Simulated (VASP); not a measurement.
# ZnAu (P4/mmm) in VASP: single point with PBE

Aim: the single point of ZnAu with PBE.

Everything below comes from runs of VASP 6.6.1. Logs are shortened: lines on timing, memory, paths and dates and some standing lists are left out, and cuts for length are marked.

## 1. The cell of the first run

Symmetry: P4/mmm, No. 123, tetragonal system. Conventional cell: a = 2.877 Å, b = 2.877 Å, c = 3.525 Å, α = 90.00°, β = 90.00°, γ = 90.00°. Zn (site symmetry 4/mmm) has 8 Au at 2.69 Å and 4 Zn at 2.88 Å within 3.5 Å. Within 3.5 Å of Au (site symmetry 4/mmm) lie 8 Zn at 2.69 Å and 4 Au at 2.88 Å.

## 2. Single point, PBE

Contents of INCAR:

```
SYSTEM = ZnAu
ALGO = Normal
EDIFF = 1E-7
ENCUT = 520
GGA = PE
ISIF = 2
ISMEAR = 0
LASPH = .True.
LCHARG = .False.
LREAL = .False.
LWAVE = .False.
NBANDS = 18
NELM = 80
PREC = Accurate
SIGMA = 0.1
```

Contents of KPOINTS:

```
k-points
0
Gamma
  6 6 6
  0 0 0
```

Contents of POSCAR:

```
ZnAu
1.0
    2.8773168030      0.0000000000      0.0000000000
    0.0000000000      2.8773168030      0.0000000000
    0.0000000000      0.0000000000      3.5253218539
Zn Au
1 1
Direct
    0.5000000000      0.5000000000      0.5000000000
    0.0000000000      0.0000000000      0.0000000000
```

Potentials or basis: VASP PAW PBE potentials, release 64 (Zn, Au).

Run with:

```console
> cat potpaw_PBE.64/Zn/POTCAR potpaw_PBE.64/Au/POTCAR > POTCAR
> mpirun -np 1 vasp_std > vasp.out
```

OUTCAR:

```text
SYSTEM = ZnAu
   EDIFF = 1E-7
   ENCUT = 520
   GGA = PE
   ISIF = 2
   ISMEAR = 0
   LASPH = .True.
   LREAL = .False.
   NELM = 80
   PREC = Accurate

 ion  position               nearest neighbor table
   1  0.500  0.500  0.500-   2 2.69   2 2.69   2 2.69   2 2.69   2 2.69   2 2.69   2 2.69   2 2.69

   2  0.000  0.000  0.000-   1 2.69   1 2.69   1 2.69   1 2.69   1 2.69   1 2.69   1 2.69   1 2.69

  LATTYP: Found a simple tetragonal cell.
 ALAT       =     2.8773168030
 C/A-ratio  =     1.2252115757

  Lattice vectors:

 A1 = (   2.8773168030,   0.0000000000,   0.0000000000)
 A2 = (   0.0000000000,   2.8773168030,   0.0000000000)
 A3 = (   0.0000000000,   0.0000000000,   3.5253218539)

Analysis of symmetry for initial positions (statically):
=====================================================================
 Subroutine PRICEL returns:
 Original cell was already a primitive cell.

 Routine SETGRP: Setting up the symmetry group for a
 simple tetragonal supercell.

 Subroutine GETGRP returns: Found 16 space group operations
 (whereof 16 operations were pure point group operations)
 out of a pool of 16 trial point group operations.

The static configuration has the point symmetry D_4h.

Analysis of symmetry for dynamics (positions and initial velocities):
=====================================================================
 Subroutine PRICEL returns:
 Original cell was already a primitive cell.

 Routine SETGRP: Setting up the symmetry group for a
 simple tetragonal supercell.

 Subroutine GETGRP returns: Found 16 space group operations
 (whereof 16 operations were pure point group operations)
 out of a pool of 16 trial point group operations.

The dynamic configuration has the point symmetry D_4h.

 Subroutine INISYM returns: Found 16 space group operations
 (whereof 16 operations are pure point group operations),
 and found     1 'primitive' translations

----------------------------------------------------------------------------------------

                                     Primitive cell

  volume of cell :      29.1860

  direct lattice vectors                    reciprocal lattice vectors
     2.877316803  0.000000000  0.000000000     0.347546019  0.000000000  0.000000000
     0.000000000  2.877316803  0.000000000     0.000000000  0.347546019  0.000000000
     0.000000000  0.000000000  3.525321854     0.000000000  0.000000000  0.283662043

  length of vectors
     2.877316803  2.877316803  3.525321854     0.347546019  0.347546019  0.283662043

  position of ions in fractional coordinates (direct lattice)
     0.500000000  0.500000000  0.500000000
     0.000000000  0.000000000  0.000000000

  ion indices of the primitive-cell ions
   primitive index   ion index
                 1           1
                 2           2

----------------------------------------------------------------------------------------

 KPOINTS: k-points

Automatic generation of k-mesh.
 Grid dimensions read from file:
 generate k-points for:    6    6    6

 Generating k-lattice:

  Cartesian coordinates                     Fractional coordinates (reciprocal lattice)
     0.057924336  0.000000000  0.000000000     0.166666667  0.000000000  0.000000000
     0.000000000  0.057924336  0.000000000     0.000000000  0.166666667  0.000000000
     0.000000000  0.000000000  0.047277007     0.000000000  0.000000000  0.166666667

  Length of vectors
     0.057924336  0.057924336  0.047277007

  Shift w.r.t. Gamma in fractional coordinates (k-lattice)
     0.000000000  0.000000000  0.000000000

 Subroutine IBZKPT returns following result:
 ===========================================

 Found     40 irreducible k-points:

 Following reciprocal coordinates:
            Coordinates               Weight
  0.000000  0.000000  0.000000      1.000000
  0.166667  0.000000  0.000000      4.000000
  0.333333  0.000000  0.000000      4.000000
  0.500000  0.000000  0.000000      2.000000
  0.166667  0.166667  0.000000      4.000000
  0.333333  0.166667  0.000000      8.000000
[... 16 lines left out ...]
  0.333333  0.000000  0.333333      8.000000
  0.500000  0.000000  0.333333      4.000000
 [... further k-points ...]
   k-points           NKPTS =     40   k-points in BZ     NKDIM =     40   number of bands    NBANDS=     18
   number of dos      NEDOS =    301   number of ions     NIONS =      2
   total plane-waves  NPLWV =  16128
   dimension x,y,z NGX =    24 NGY =   24 NGZ =   28
   dimension x,y,z NGXF=    48 NGYF=   48 NGZF=   56
   ions per type =               1   1
   NGX,Y,Z   is equivalent  to a cutoff of  13.87, 13.87, 13.20 a.u.
   NGXF,Y,Z  is equivalent  to a cutoff of  27.73, 27.73, 26.41 a.u.
 SYSTEM =  ZnAu
   PREC   = accura    normal or accurate (medium, high low for compatibility)
   ISTART =      0    job   : 0-new  1-cont  2-samecut
   ICHARG =      2    charge: 1-file 2-atom 10-const
   ISPIN  =      1    spin polarized calculation?
   LNONCOLLINEAR =      F non collinear calculations
   LSORBIT =      F    spin-orbit coupling
   LASPH  =      T    aspherical Exc in radial PAW
   ENCUT  =  520.0 eV  38.22 Ry    6.18 a.u.   5.35  5.35  6.55*2*pi/ulx,y,z
   NELM   =     80;   NELMIN=  2; NELMDL= -5     # of ELM steps
   EDIFF  = 0.1E-06   stopping-criterion for ELM
   LREAL  =      F    real-space projection
   EDIFFG = 0.1E-05   stopping-criterion for IOM
   NSW    =      0    number of steps for IOM
   IBRION =     -1    ionic relax: 0-MD 1-quasi-New 2-CG
   NFREE  =      0    steps in history (QN), initial steepest desc. (CG)
   ISIF   =      2    stress and relaxation
   ISYM   =      2    0-nonsym 1-usesym 2-fastsym
   POTIM  = 0.5000    time-step for ionic-motion
   TEBEG  =    0.0;   TEEND  =   0.0 temperature during run
   PSTRESS=    0.0 pullay stress
   NELECT =      23.0000    total number of electrons
   NUPDOWN=      -1.0000    fix difference up-down
   EMIN   =  10.00;   EMAX   =-10.00  energy-range for DOS
   EFERMI =   0.00;   METHOD = LEGACY
   ISMEAR =     0;   SIGMA  =   0.10  broadening in eV -4-tet -1-fermi 0-gaus
   EFERMI_NEDOS =   21; number of points for ismear=-14 and -15
   IALGO  =     38    algorithm
   IMIX   =      4    mixing-type and parameters
     AMIX     =   0.40;   BMIX     =  1.00
     AMIX_MAG =   1.60;   BMIX_MAG =  1.00
  volume/ion in A,a.u.               =      14.59        98.48
  Fermi-wavevector in a.u.,A,eV,Ry     =   1.512143  2.857535 31.110742  2.286575
  Thomas-Fermi vector in A             =   2.622106
   LORBIT       =      0    0 simple, 1 ext, 2 COOP (PROOUT), +10 PAW based schemes
   GGA     = PE    functional components
   LHFCALC =     F    Hartree Fock is set to
   AEXX    =    0.0000 exact exchange contribution
   IVDW    =     0    specifies the selected vdW correction
   LEPSILON=     F    determine dielectric tensor
   LRPA    =     F    only Hartree local field effects (RPA)
 non-spin polarized calculation
 Gauss-broadening in eV      SIGMA  =   0.10
  energy-cutoff  :      520.00
  volume of cell :       29.19
 maximum number of plane-waves:       805
 NGX is ok and might be reduce to    24
   NGX = 11   NGY = 11   NGZ = 13

 number of electron      23.0000000 magnetization

 Free energy of the ion-electron system (eV)
  ---------------------------------------------------
  ext. energy  EPLUGINS =         0.00000000
  ---------------------------------------------------
  free energy    TOTEN  =        -4.56696570 eV

  energy without entropy =       -4.56112712  energy(sigma->0) =       -4.56404641

 E-fermi :   8.1301     XC(G=0): -12.7561

 val. band max:        8.1075259689   @ k =   0.3333   0.1667   0.3333
 cond. band min:       8.1446395581   @ k =   0.3333   0.0000   0.0000
 fundamental gap:      0.0371135892
 Fermi energy:         8.1300585607

 k-point     1 :       0.0000    0.0000    0.0000
  band No.  band energies     occupation
      1      -3.3207      2.00000
      2      -0.6164      2.00000
      3      -0.5138      2.00000
      4       0.2741      2.00000
      5       0.2741      2.00000
      6       0.5650      2.00000
[... 10 lines left out ...]
     17      21.9512      0.00000
     18      24.6278      0.00000

 k-point     2 :       0.1667    0.0000    0.0000
  band No.  band energies     occupation
      1      -2.7341      2.00000
      2      -0.4453      2.00000
      3      -0.3282      2.00000
      4       0.2321      2.00000
      5       0.3321      2.00000
      6       0.5196      2.00000
[... 10 lines left out ...]
     17      24.2795      0.00000
     18      25.7329      0.00000

 k-point     3 :       0.3333    0.0000    0.0000
  band No.  band energies     occupation
      1      -1.2079      2.00000
      2      -0.1384      2.00000
      3       0.0730      2.00000
      4       0.1639      2.00000
      5       0.4328      2.00000
      6       0.4533      2.00000
[... 10 lines left out ...]
     17      20.9866      0.00000
     18      23.2176      0.00000

 k-point     4 :       0.5000    0.0000    0.0000
  band No.  band energies     occupation
      1      -0.0564      2.00000
      2       0.1417      2.00000
      3       0.1659      2.00000
      4       0.1803      2.00000
      5       0.3918      2.00000
      6       0.5169      2.00000
[... 10 lines left out ...]
     17      21.5785      0.00000
     18      22.0224      0.00000

 k-point     5 :       0.1667    0.1667    0.0000
  band No.  band energies     occupation
      1      -2.1767      2.00000
      2      -0.2912      2.00000
      3      -0.1810      2.00000
      4       0.1124      2.00000
      5       0.3787      2.00000
      6       0.4770      2.00000
[... 10 lines left out ...]
     17      24.6027      0.00000
     18      24.8468      0.00000

 k-point     6 :       0.3333    0.1667    0.0000
  band No.  band energies     occupation
      1      -0.8637      2.00000
      2      -0.0808      2.00000
      3      -0.0011      2.00000
      4       0.1224      2.00000
      5       0.2926      2.00000
      6       0.5733      2.00000
[... 10 lines left out ...]
     17      20.9834      0.00000
     18      21.9165      0.00000

 k-point     7 :       0.5000    0.1667    0.0000
  band No.  band energies     occupation
      1      -0.1645      2.00000
      2      -0.0515      2.00000
      3      -0.0004      2.00000
      4       0.1566      2.00000
      5       0.1867      2.00000
      6       1.2345      2.00000
[... 10 lines left out ...]
     17      17.4017      0.00000
     18      20.7232      0.00000

 k-point     8 :       0.3333    0.3333    0.0000
  band No.  band energies     occupation
      1      -0.6065      2.00000
      2      -0.3076      2.00000
      3      -0.2471      2.00000
      4      -0.0485      2.00000
      5       0.4943      2.00000
      6       1.3098      2.00000
[... 10 lines left out ...]
     17      20.3775      0.00000
     18      20.6552      0.00000
[... 229 lines left out ...]
     17      18.8221      0.00000
     18      21.4776      0.00000

 k-point    20 :       0.5000    0.5000    0.1667
  band No.  band energies     occupation
      1      -0.5575      2.00000
      2      -0.5344      2.00000
      3      -0.3634      2.00000
      4      -0.3634      2.00000
      5       0.8478      2.00000
      6       1.5452      2.00000
[... 10 lines left out ...]
     17      17.5789      0.00000
     18      18.5604      0.00000

 k-point    21 :       0.0000    0.0000    0.3333
  band No.  band energies     occupation
      1      -1.8520      2.00000
      2      -0.3097      2.00000
      3      -0.2078      2.00000
      4       0.3907      2.00000
      5       0.3907      2.00000
      6       0.6121      2.00000
[... 10 lines left out ...]
     17      21.9504      0.00000
     18      23.5202      0.00000

 k-point    22 :       0.1667    0.0000    0.3333
  band No.  band energies     occupation
      1      -1.4207      2.00000
      2      -0.2521      2.00000
      3      -0.0234      2.00000
      4       0.3365      2.00000
      5       0.3859      2.00000
      6       0.5304      2.00000
[... 10 lines left out ...]
     17      22.7542      0.00000
     18      24.0608      0.00000

 k-point    23 :       0.3333    0.0000    0.3333
  band No.  band energies     occupation
      1      -0.8672      2.00000
      2      -0.3846      2.00000
      3       0.2337      2.00000
      4       0.3316      2.00000
      5       0.3622      2.00000
      6       0.8784      2.00000
[... 10 lines left out ...]
     17      23.3500      0.00000
     18      23.8047      0.00000

 k-point    24 :       0.5000    0.0000    0.3333
  band No.  band energies     occupation
      1      -0.6727      2.00000
      2      -0.6201      2.00000
      3       0.2041      2.00000
      4       0.2546      2.00000
      5       0.3907      2.00000
      6       1.3701      2.00000
[... 10 lines left out ...]
     17      23.1161      0.00000
     18      24.0633      0.00000

 [... further k-points ...]

------------------------ aborting loop because EDIFF is reached ----------------------------------------

  FORCE on cell =-STRESS in cart. coord.  units (eV):
  Direction    XX          YY          ZZ          XY          YZ          ZX
  --------------------------------------------------------------------------------------
  -------------------------------------------------------------------------------------
  Total        3.0233663      3.0233663      2.9488798      0.0000000      0.0000000      0.0000000
  in kB      165.9690886    165.9690886    161.8801184      0.0000000      0.0000000      0.0000000
  external PRESSURE =     164.6060986 kB  Pullay stress =       0.0000000 kB

 VOLUME and BASIS-vectors are now :
 -----------------------------------------------------------------------------
  energy-cutoff  :      520.00
  volume of cell :       29.19
      direct lattice vectors                 reciprocal lattice vectors
     2.877316803  0.000000000  0.000000000     0.347546019  0.000000000  0.000000000
     0.000000000  2.877316803  0.000000000     0.000000000  0.347546019  0.000000000
     0.000000000  0.000000000  3.525321854     0.000000000  0.000000000  0.283662043

 POSITION                                       TOTAL-FORCE (eV/Angst)
 -----------------------------------------------------------------------------------
      1.43866      1.43866      1.76266         0.000000      0.000000      0.000000
      0.00000      0.00000      0.00000         0.000000      0.000000      0.000000
 -----------------------------------------------------------------------------------
    total drift:                                0.000000      0.000000     -0.000000

  FREE ENERGIE OF THE ION-ELECTRON SYSTEM (eV)
  ---------------------------------------------------
  free  energy   TOTEN  =        -4.5669657044 eV

  energy  without entropy=       -4.5611271233  energy(sigma->0) =       -4.56404641
```

Wall time 23 s (1 thread of AMD EPYC 7R43 (Zen 3), shared host); peak memory 0.12 GiB.

Results:

| Property | Result |
| --- | --- |
| Free energy | -4.5670 eV |
| Pressure | 16.5 GPa |

Levels at points of the mesh, in eV from the Fermi level:
| k point | band 8 | band 9 | band 10 | band 11 | band 12 | band 13 | band 14 | band 15 | band 16 | band 17 |
| --- | --- | --- | --- | --- | --- | --- | --- | --- | --- | --- |
| (0.00, 0.00, 0.00) | -5.83 | -4.05 | -4.05 | -3.68 | 1.24 | 6.91 | 7.18 | 7.18 | 13.73 | 13.82 |
| (0.50, 0.00, 0.00) | -6.31 | -5.18 | -5.05 | -4.23 | -1.54 | 7.94 | 8.25 | 9.60 | 10.54 | 13.45 |
| (0.50, 0.50, 0.00) | -4.72 | -4.65 | -2.72 | -1.52 | -1.52 | 2.77 | 3.68 | 8.13 | 10.56 | 10.56 |
| (0.00, 0.00, 0.50) | -6.89 | -4.82 | -4.82 | -4.25 | -3.76 | 11.44 | 12.24 | 12.24 | 12.53 | 12.53 |
| (0.50, 0.00, 0.50) | -4.50 | -4.08 | -3.75 | -2.90 | -2.56 | 0.74 | 2.08 | 12.57 | 14.15 | 14.32 |
| (0.50, 0.50, 0.50) | -6.90 | -3.91 | -2.71 | 1.78 | 3.61 | 3.61 | 4.26 | 4.63 | 5.15 | 5.15 |

Caveat: the k points lie up to 0.36 Å⁻¹ apart; spin-orbit coupling is left out, which moves the levels of the heavy elements.
